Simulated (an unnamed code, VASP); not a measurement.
**Two plane-wave programs on Pt**

Contents of INCAR:

```
PREC = Accurate ; ENCUT = 520
EDIFF = 1E-6 ; ISMEAR = 0
SIGMA = 0.15 ; LREAL = F
LASPH = T ; NELM = 80
ALGO = Fast ; ISIF = 2
LWAVE = F ; LCHARG = T
LELF = T ; LVHAR = T
NBANDS = 11
```

KPOINTS

```
regular mesh
0
Gamma
  20 20 20
```

POSCAR

```
Pt
1.0
   -0.2920150933      1.8591627604      1.8591627604
    1.8591627604     -0.2920150933      1.8591627604
    1.8591627604      1.8591627604     -0.2920150933
Pt
1
Direct
    0.0000000000      0.0000000000      0.0000000000
```

Input for the unnamed code:

```yaml
crystal:
  lattice:
    - [-0.2920150933, 1.8591627604, 1.8591627604]
    - [1.8591627604, -0.2920150933, 1.8591627604]
    - [1.8591627604, 1.8591627604, -0.2920150933]
  atoms:
    - { symbol: Pt, position: [0.0, 0.0, 0.0] }
basis:
  ecutwfc: 420
kpoints:
  mp_grid: { grid: [20, 20, 20] }
hamiltonian:
  xc: lda
  pseudopotentials: { kind: paw, paw: { folder: soft_1 } }
scf:
  occupations: { method: gaussian, width: 0.15 }
output:
  forces: true
  stress: true
  eigenvalues: true
```

Change from the starting cell: equal engineering shear yz, xz and xy -0.1500, equal normal strain along x, y and z +0.0300.

Alike in both runs: task single point; functional LDA; k mesh 20 × 20 × 20; occupations gaussian, width 0.15 eV; no spin polarisation.

|  | VASP | unnamed code |
| --- | --- | --- |
| version | VASP 6.6.1 | unnamed code |
| potentials or method | VASP PAW LDA potentials, release 64 (Pt), cutoff 520 eV | scalar-relativistic, plane waves, PAW |
| valence electrons in the cell | 10 | 18 |

|  | VASP | unnamed code | unnamed code less VASP |
| --- | --- | --- | --- |
| gap on the k mesh at the Fermi level (eV) | none | none | - |
| pressure (GPa) | -6.1 | -6.7 | -0.60 |
| traceless stress, the component that is largest in VASP (GPa) | 8.25 | 8.12 | -0.130 |

LDA's correlation is that of Perdew and Zunger in VASP and of Perdew and Wang (1992) in the unnamed code. A gap of «none» marks a metal or a gap that the smearing closes. VASP's potentials hold 10 valence electrons a cell and the unnamed code's 18, so a difference there can come from the potentials and not from the codes.

Spin-orbit coupling is off throughout.

How long it took:

- unnamed code: 4.8 s of wall time on 1 thread of an Intel Xeon 6975P-C (Granite Rapids), started by `dft run input.yaml --threads 1 --pin off --max-ram 2048MiB --backend cpu --events-out ev --progress --plain --runs-dir out`.

Each run was timed once on a host shared with other jobs, which can slow it. A time includes anything else that the run computed. The unnamed code was a development build.
